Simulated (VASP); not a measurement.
# V2O5 (P2_1/m) in VASP: electric field gradients with r2SCAN

Aim: the electric field gradients of V2O5 with r2SCAN.

Everything below comes from runs of VASP 6.6.1. Logs are shortened: lines on timing, memory, paths and dates and some standing lists are left out, and cuts for length are marked.

## 1. The cell of the first run

Symmetry: P2_1/m, No. 11, monoclinic system. Conventional cell: a = 6.287 Å, b = 3.554 Å, c = 7.217 Å, α = 90.00°, β = 90.14°, γ = 90.00°. V (site symmetry m) has 5 O at 1.58 to 2.03 Å within 2.1 Å. Within 2.2 Å of V (site symmetry m) lie 5 O at 1.64 to 2.12 Å. Within 2.9 Å of O (site symmetry m) lie 3 V at 1.88 to 2.12 Å and 10 O at 2.50 to 2.87 Å. O (site symmetry m) has 2 V at 1.73 to 1.86 Å within 2.3 Å. Within 2.2 Å of O (site symmetry m) lie 2 V at 1.64 to 2.03 Å. Within 2.8 Å of O (site symmetry m) lie 4 V at 1.87 to 2.34 Å and 10 O at 2.50 to 2.80 Å. Within 2.1 Å of O (site symmetry m) lie 1 V at 1.58 Å.

## 2. Electric field gradients, r2SCAN

POSCAR reads:

```
V2O5
1.0
    6.2872761111      0.0000000000      0.0000000000
    0.0000000000      3.5539259600      0.0000000000
   -0.0175304787      0.0000000000      7.2173975966
V O
4 10
Direct
    0.7417778900      0.2500000000      0.7244881400
    0.2582221100      0.7500000000      0.2755118600
    0.1949306100      0.2500000000      0.9027599100
    0.8050693900      0.7500000000      0.0972400900
    0.7403458200      0.7500000000      0.8087394100
    0.2596541800      0.2500000000      0.1912605900
    0.0374192400      0.2500000000      0.7051715200
    0.9625807600      0.7500000000      0.2948284800
    0.4408945000      0.2500000000      0.8262487800
    0.5591055000      0.7500000000      0.1737512200
    0.1456575100      0.7500000000      0.9688701800
    0.6798551100      0.2500000000      0.5117879200
    0.3201448900      0.7500000000      0.4882120800
    0.8543424900      0.2500000000      0.0311298200
```

INCAR.step1 reads:

```
PREC     = Accurate       # precision mode
ENCUT    = 910            # plane-wave cutoff, eV
ISMEAR   = -1             # smearing method
SIGMA    = 0.02           # smearing width, eV
LREAL    = F              # projectors in reciprocal space
LASPH    = T              # aspherical terms in the spheres
NELM     = 120            # most SCF steps
NBANDS   = 69             # bands
GGA      = PE             # functional
ALGO     = Normal         # electronic algorithm
EDIFF    = 1E-5           # SCF threshold, eV
LWAVE    = T              # write WAVECAR
LCHARG   = F              # write CHGCAR
GGA_COMPAT= F
```

INCAR.step2 reads:

```
PREC     = Accurate       # precision mode
ENCUT    = 910            # plane-wave cutoff, eV
EDIFF    = 1E-7           # SCF threshold, eV
ISMEAR   = -1             # smearing method
SIGMA    = 0.02           # smearing width, eV
LREAL    = F              # projectors in reciprocal space
LASPH    = T              # aspherical terms in the spheres
NELM     = 120            # most SCF steps
ALGO     = Normal         # electronic algorithm
ISIF     = 2              # what is computed and relaxed
LWAVE    = F              # write WAVECAR
LCHARG   = F              # write CHGCAR
METAGGA  = R2SCAN         # meta-GGA
LMIXTAU  = T            
LEFG     = T            
NBANDS   = 69             # bands
ISTART   = 1            
GGA_COMPAT= F
```

KPOINTS reads:

```
Automatic mesh
0
Gamma
  4 6 3
```

Potentials or basis: VASP PAW PBE potentials, release 64 (V_sv, O_h).

Started as:

```sh
$ cat potpaw_PBE.64/V_sv/POTCAR potpaw_PBE.64/O_h/POTCAR > POTCAR
$ cp INCAR.step1 INCAR
$ mpirun -np 1 vasp_std > vasp.out
$ cp INCAR.step2 INCAR
$ mpirun -np 1 vasp_std > vasp.out
```

OUTCAR:

```text
PREC = Accurate
   ENCUT = 910
   EDIFF = 1E-7
   ISMEAR = -1
   LREAL = F
   LASPH = T
   NELM = 120
   ISIF = 2
   METAGGA = R2SCAN
   ISTART = 1

 ion  position               nearest neighbor table
   1  0.742  0.250  0.724-  12 1.58   7 1.86   5 1.88   5 1.88   9 2.03
   2  0.258  0.750  0.276-  13 1.58   8 1.86   6 1.88   6 1.88  10 2.03
   3  0.195  0.250  0.903-   9 1.64   7 1.73  11 1.87  11 1.87   6 2.12
   4  0.805  0.750  0.097-  10 1.64   8 1.73  14 1.87  14 1.87   5 2.12
   5  0.740  0.750  0.809-   1 1.88   1 1.88   4 2.12
   6  0.260  0.250  0.191-   2 1.88   2 1.88   3 2.12
   7  0.037  0.250  0.705-   3 1.73   1 1.86
   8  0.963  0.750  0.295-   4 1.73   2 1.86
   9  0.441  0.250  0.826-   3 1.64   1 2.03
  10  0.559  0.750  0.174-   4 1.64   2 2.03
  11  0.146  0.750  0.969-   3 1.87   3 1.87
  12  0.680  0.250  0.512-   1 1.58
  13  0.320  0.750  0.488-   2 1.58
  14  0.854  0.250  0.031-   4 1.87   4 1.87

  LATTYP: Found a simple monoclinic cell.
 ALAT       =     6.2872761111
 B/A-ratio  =     0.5652568612
 C/A-ratio  =     1.1479405006
 COS(beta)  =    -0.0024289125

  Lattice vectors:

 A1 = (   6.2872761111,   0.0000000000,   0.0000000000)
 A2 = (   0.0000000000,   3.5539259600,   0.0000000000)
 A3 = (  -0.0175304787,   0.0000000000,   7.2173975966)

Analysis of symmetry for initial positions (statically):
=====================================================================
 Subroutine PRICEL returns:
 Original cell was already a primitive cell.

 Routine SETGRP: Setting up the symmetry group for a
 simple monoclinic supercell.

 Subroutine GETGRP returns: Found  4 space group operations
 (whereof  2 operations were pure point group operations)
 out of a pool of  4 trial point group operations.

The static configuration has the point symmetry S_2 .
 The point group associated with its full space group is C_2h.

Analysis of symmetry for dynamics (positions and initial velocities):
=====================================================================
 Subroutine PRICEL returns:
 Original cell was already a primitive cell.

 Routine SETGRP: Setting up the symmetry group for a
 simple monoclinic supercell.

 Subroutine GETGRP returns: Found  4 space group operations
 (whereof  2 operations were pure point group operations)
 out of a pool of  4 trial point group operations.

The dynamic configuration has the point symmetry S_2 .
 The point group associated with its full space group is C_2h.

 Subroutine INISYM returns: Found  4 space group operations
 (whereof  2 operations are pure point group operations),
 and found     1 'primitive' translations

----------------------------------------------------------------------------------------

                                     Primitive cell

  volume of cell :     161.2692

  direct lattice vectors                    reciprocal lattice vectors
     6.287276111  0.000000000  0.000000000     0.159051389  0.000000000  0.000386323
     0.000000000  3.553925960  0.000000000     0.000000000  0.281378963  0.000000000
    -0.017530479  0.000000000  7.217397597     0.000000000  0.000000000  0.138554096

  length of vectors
     6.287276111  3.553925960  7.217418887     0.159051858  0.281378963  0.138554096

  position of ions in fractional coordinates (direct lattice)
     0.741777890  0.250000000  0.724488140
     0.258222110  0.750000000  0.275511860
     0.194930610  0.250000000  0.902759910
     0.805069390  0.750000000  0.097240090
     0.740345820  0.750000000  0.808739410
     0.259654180  0.250000000  0.191260590
     0.037419240  0.250000000  0.705171520
     0.962580760  0.750000000  0.294828480
     0.440894500  0.250000000  0.826248780
     0.559105500  0.750000000  0.173751220
     0.145657510  0.750000000  0.968870180
     0.679855110  0.250000000  0.511787920
[... 121 lines left out ...]
   LRPA    =     F    only Hartree local field effects (RPA)
 non-spin polarized calculation
  energy-cutoff  :      910.00
  volume of cell :      161.27
 maximum number of plane-waves:     10082
 NGX is ok and might be reduce to    64
   NGX = 31   NGY = 17   NGZ = 35

 number of electron     112.0000007 magnetization

 Free energy of the ion-electron system (eV)
  ---------------------------------------------------
  ext. energy  EPLUGINS =         0.00000000
  ---------------------------------------------------
  free energy    TOTEN  =      -150.72445917 eV

  energy without entropy =     -150.72445917  energy(sigma->0) =     -150.72445917

 E-fermi :   2.5564     XC(G=0): -11.1572

 val. band max:        1.9232365608   @ k =   0.5000   0.5000   0.3333
 cond. band min:       3.7255659888   @ k =   0.0000   0.0000   0.3333
 fundamental gap:      1.8023294280
 Fermi energy:         2.5564125497

 k-point     1 :       0.0000    0.0000    0.0000
  band No.  band energies     occupation
      1     -64.9027      2.00000
      2     -64.8986      2.00000
      3     -64.6201      2.00000
      4     -64.6200      2.00000
      5     -37.8023      2.00000
      6     -37.7609      2.00000
[... 1693 lines left out ...]
     67       5.9775      0.00000
     68       6.1050      0.00000

 [... further k-points ...]

 [bands above 68 left out]

------------------------ aborting loop because EDIFF is reached ----------------------------------------

  FORCE on cell =-STRESS in cart. coord.  units (eV):
  Direction    XX          YY          ZZ          XY          YZ          ZX
  --------------------------------------------------------------------------------------
  -------------------------------------------------------------------------------------
  Total       -2.0851779     -1.0903940     -3.2619707      0.0000000      0.0000000     -0.4359615
  in kB      -20.7158210    -10.8328443    -32.4070205      0.0000000      0.0000000     -4.3311892
  external PRESSURE =     -21.3185620 kB  Pullay stress =       0.0000000 kB

 VOLUME and BASIS-vectors are now :
 -----------------------------------------------------------------------------
  energy-cutoff  :      910.00
  volume of cell :      161.27
      direct lattice vectors                 reciprocal lattice vectors
     6.287276111  0.000000000  0.000000000     0.159051389  0.000000000  0.000386323
     0.000000000  3.553925960  0.000000000     0.000000000  0.281378963  0.000000000
    -0.017530479  0.000000000  7.217397597     0.000000000  0.000000000  0.138554096

 POSITION                                       TOTAL-FORCE (eV/Angst)
 -----------------------------------------------------------------------------------
      4.65106      0.88848      5.22892        -0.092644      0.000000     -0.635583
      1.61868      2.66544      1.98848         0.092644     -0.000000      0.635583
      1.20976      0.88848      6.51558         0.181148     -0.000000     -0.235206
      5.05999      2.66544      0.70182        -0.181148      0.000000      0.235206
      4.64058      2.66544      5.83699        -0.000659      0.000000     -0.022626
      1.62916      0.88848      1.38040         0.000659      0.000000      0.022626
      0.22290      0.88848      5.08950         0.041104     -0.000000      0.194879
      6.04684      2.66544      2.12789        -0.041104      0.000000     -0.194879
      2.75754      0.88848      5.96337        -0.337595      0.000000      0.120420
      3.51220      2.66544      1.25403         0.337595      0.000000     -0.120420
      0.89880      2.66544      6.99272         0.022176     -0.000000     -0.032196
      4.26546      0.88848      3.69378         0.166906     -0.000000      0.719559
      2.00428      2.66544      3.52362        -0.166906      0.000000     -0.719559
      5.37094      0.88848      0.22468        -0.022176      0.000000      0.032196
 -----------------------------------------------------------------------------------
    total drift:                                0.000000     -0.000000     -0.000000

  FREE ENERGIE OF THE ION-ELECTRON SYSTEM (eV)
  ---------------------------------------------------
  free  energy   TOTEN  =      -150.7244591676 eV

  energy  without entropy=     -150.7244591676  energy(sigma->0) =     -150.72445917

 Electric field gradients (V/A^2)
---------------------------------------------------------------------
 ion       V_xx      V_yy      V_zz      V_xy      V_xz      V_yz
---------------------------------------------------------------------
   1      33.482    -9.538   -23.944     0.000   -25.300    -0.000
   2      33.482    -9.538   -23.944     0.000   -25.300    -0.000
   3     -14.130    -8.005    22.135     0.000   -21.462    -0.000
   4     -14.130    -8.005    22.135    -0.000   -21.462    -0.000
   5     -25.600    32.083    -6.483     0.000    10.220    -0.000
   6     -25.600    32.083    -6.483     0.000    10.220     0.000
   7      12.527     8.013   -20.540    -0.000    18.260    -0.000
   8      12.527     8.013   -20.540    -0.000    18.260     0.000
   9      14.839     3.284   -18.123    -0.000   -14.175     0.000
  10      14.839     3.284   -18.123     0.000   -14.175     0.000
  11     -21.015    55.048   -34.033    -0.000    -1.888     0.000
  12      18.189     9.847   -28.036    -0.000   -12.714     0.000
  13      18.189     9.847   -28.036     0.000   -12.714     0.000
  14     -21.015    55.048   -34.033     0.000    -1.888    -0.000
---------------------------------------------------------------------

 Electric field gradients after diagonalization (V/A^2)
 (convention: |V_zz| > |V_xx| > |V_yy|)
----------------------------------------------------------------------
 ion       V_xx      V_yy      V_zz     asymmetry (V_yy - V_xx)/ V_zz
----------------------------------------------------------------------
   1     -33.500    -9.538    43.038       0.557
   2     -33.500    -9.538    43.038       0.557
   3     -24.094    -8.005    32.099       0.501
   4     -24.094    -8.005    32.099       0.501
   5     -30.035    -2.048    32.083       0.872
   6     -30.035    -2.048    32.083       0.872
   7      20.626     8.013   -28.639       0.440
   8      20.626     8.013   -28.639       0.440
   9      20.097     3.284   -23.381       0.719
  10      20.097     3.284   -23.381       0.719
  11     -34.301   -20.746    55.048       0.246
  12      21.455     9.847   -31.302       0.371
  13      21.455     9.847   -31.302       0.371
  14     -34.301   -20.746    55.048       0.246
----------------------------------------------------------------------

           NMR quadrupolar parameters

 Cq : quadrupolar parameter    Cq=e*Q*V_zz/h
 eta: asymmetry parameters     (V_yy - V_xx)/ V_zz
 Q  : nuclear electric quadrupole moment in mb (millibarn)
----------------------------------------------------------------------
 ion       Cq(MHz)       eta       Q (mb)
----------------------------------------------------------------------
   1       0.104       0.557       1.000
   2       0.104       0.557       1.000
   3       0.078       0.501       1.000
   4       0.078       0.501       1.000
   5       0.078       0.872       1.000
   6       0.078       0.872       1.000
   7      -0.069       0.440       1.000
   8      -0.069       0.440       1.000
   9      -0.057       0.719       1.000
  10      -0.057       0.719       1.000
  11       0.133       0.246       1.000
  12      -0.076       0.371       1.000
  13      -0.076       0.371       1.000
  14       0.133       0.246       1.000
----------------------------------------------------------------------
```

Wall time 50 min (1 thread of Intel Xeon Platinum 8488C (Sapphire Rapids), shared host); peak memory 0.74 GiB.

Results:

- Free energy: -150.7245 eV
- Pressure: -2.1 GPa
- Largest force: 0.739 eV/Å
- Band gap on the k mesh: 1.80 eV (least direct gap 2.06 eV)
- Largest electric field gradient by atom: V +43.0, +32.1 (each value once); O +32.1, -28.6, -23.4, +55.0, -31.3 (each value once) V/Å²

Forces on the atoms (eV/Å):
```
V   -0.093  0.000 -0.636
V    0.093  0.000  0.636
V    0.181  0.000 -0.235
V   -0.181  0.000  0.235
O   -0.001  0.000 -0.023
O    0.001  0.000  0.023
O    0.041  0.000  0.195
O   -0.041  0.000 -0.195
O   -0.338  0.000  0.120
O    0.338  0.000 -0.120
O    0.022  0.000 -0.032
O    0.167  0.000  0.720
O   -0.167  0.000 -0.720
O   -0.022  0.000  0.032
```

Electric field gradients, principal values (V/Å²):
```csv
atom,least,middle,greatest (by size)
1 V,-9.538,-33.500,43.038
2 V,-9.538,-33.500,43.038
3 V,-8.005,-24.094,32.099
4 V,-8.005,-24.094,32.099
5 O,-2.048,-30.035,32.083
6 O,-2.048,-30.035,32.083
7 O,8.013,20.626,-28.639
8 O,8.013,20.626,-28.639
9 O,3.284,20.097,-23.381
10 O,3.284,20.097,-23.381
11 O,-20.746,-34.301,55.048
12 O,9.847,21.455,-31.302
13 O,9.847,21.455,-31.302
14 O,-20.746,-34.301,55.048
```

Caveat: without QUAD_EFG the Cq values of the log hold for a quadrupole moment of 1 mb, not for the nuclei; the PAW data sets were made with another functional, which shifts forces and pressure a little. A k mesh can miss the band edges.
